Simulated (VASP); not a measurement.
Input of a VASP 6.6.1 run:

File INCAR:

```
SYSTEM = SnS2
PREC     = Accurate       ! precision mode
ENCUT    = 400            ! plane-wave cutoff, eV
EDIFF    = 1E-6           ! SCF threshold, eV
ISMEAR   = 0              ! smearing method
SIGMA    = 0.04           ! smearing width, eV
LREAL    = .FALSE.        ! projectors in reciprocal space
LASPH    = .TRUE.         ! aspherical terms in the spheres
NELM     = 120            ! most SCF steps
ALGO     = Normal         ! electronic algorithm
ISIF     = 2              ! what is computed and relaxed
LWAVE    = .FALSE.        ! write WAVECAR
LCHARG   = .FALSE.        ! write CHGCAR
LDIPOL   = .TRUE.       
IDIPOL   = 3            
DIPOL    = 0.5 0.5 0.361
GGA      = PE             ! functional
IVDW     = 13             ! dispersion correction
NBANDS   = 20             ! bands
GGA_COMPAT= .FALSE.      
NELMDL   = -8
```

The input KPOINTS:

```
Automatic mesh
0
G
  12 12 1
  0 0 0
```

Contents of POSCAR:

```
SnS2
1.0
    3.7126624175      0.0000000000      0.0000000000
   -1.8563312088      3.2152599692      0.0000000000
    0.0000000000      0.0000000000     24.3200000000
S Sn
2 1
Direct
    0.3333333333      0.6666666667      0.3010064266
    0.6666666667      0.3333333333      0.4215895250
    0.0000000000      0.0000000000      0.3612821075
```

Potentials or basis: VASP PAW PBE potentials, release 64 (S, Sn_d).

Launch:

```console
$ cat potpaw_PBE.64/S/POTCAR potpaw_PBE.64/Sn_d/POTCAR > POTCAR
$ mpirun -np 1 vasp_std > vasp.out
```

(1) Estimate the band gap on the k mesh.

(2) What does it give for the largest force?

## Answers

(1) 1.60 eV (least direct gap 1.82 eV).

(2) 0.022 eV/Å.

Caveat: spin-orbit coupling is left out, which moves the levels of the heavy elements.

The PBE+D4 single point behind this (3 atoms in its input) took 92 s (wall time) on one MPI rank of Intel Xeon 8481C. The host was shared with other jobs.
